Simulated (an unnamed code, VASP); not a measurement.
## NaTa3O2 in VASP and in the unnamed code

```
Na Ta O
1.0
     6.14598    0.00000    0.00000
    -3.07299    5.32258    0.00000
     0.00000    0.00000    2.72074
Na Ta O
1 3 2
Direct
  0.00000 0.00000 0.00000
  0.50000 0.00000 0.50000
  0.50000 0.50000 0.50000
  0.00000 0.50000 0.50000
  0.33333 0.66667 0.00000
  0.66667 0.33333 0.00000
```

Change from the starting cell: species swapped into the SmCo3B2 type (P6/mmm, No. 191).

Alike in both runs: functional PBE; k mesh 4 × 4 × 5; occupations gaussian, width 0.2 eV; no spin polarisation.

The unnamed code relaxed the structure, and its values are those at the end. VASP's run is a single point on that final structure, the one shown.

|  | VASP | unnamed code |
| --- | --- | --- |
| version | VASP 6.6.1 | unnamed code |
| potentials or method | VASP PAW PBE potentials, release 64 (Na_pv, Ta_pv, O) | scalar-relativistic, plane waves, PAW |
| plane-wave cutoff (eV) | 600 | 420 |
| valence electrons in the cell | 52 | 60 |

The unnamed code gave:

- gap on the k mesh at the Fermi level (eV): none
- pressure (GPa): 0.0

What did VASP give for the same quantities?

gap on the k mesh at the Fermi level (eV): none; pressure (GPa): 0.2.

A gap of «none» marks a metal or a gap that the smearing closes. VASP's potentials hold 52 valence electrons a cell and the unnamed code's 60, so a difference there can come from the potentials and not from the codes.

The k mesh is coarse, so the values compare programs but aren't converged. Spin-orbit coupling is off throughout.

Time and hardware:

- unnamed code: 52 s of wall time on 1 thread of an Intel Xeon at 2.5 GHz (Skylake/Cascade Lake), started by `dft run input.yaml --threads 1 --pin off --max-ram 2560MiB --backend cpu --events-out ev --progress --plain --runs-dir out`.

Each time is that of a single run on a shared host, so it is rough. The unnamed code's time covers its whole relaxation, of 9 steps. The unnamed code was a development build.
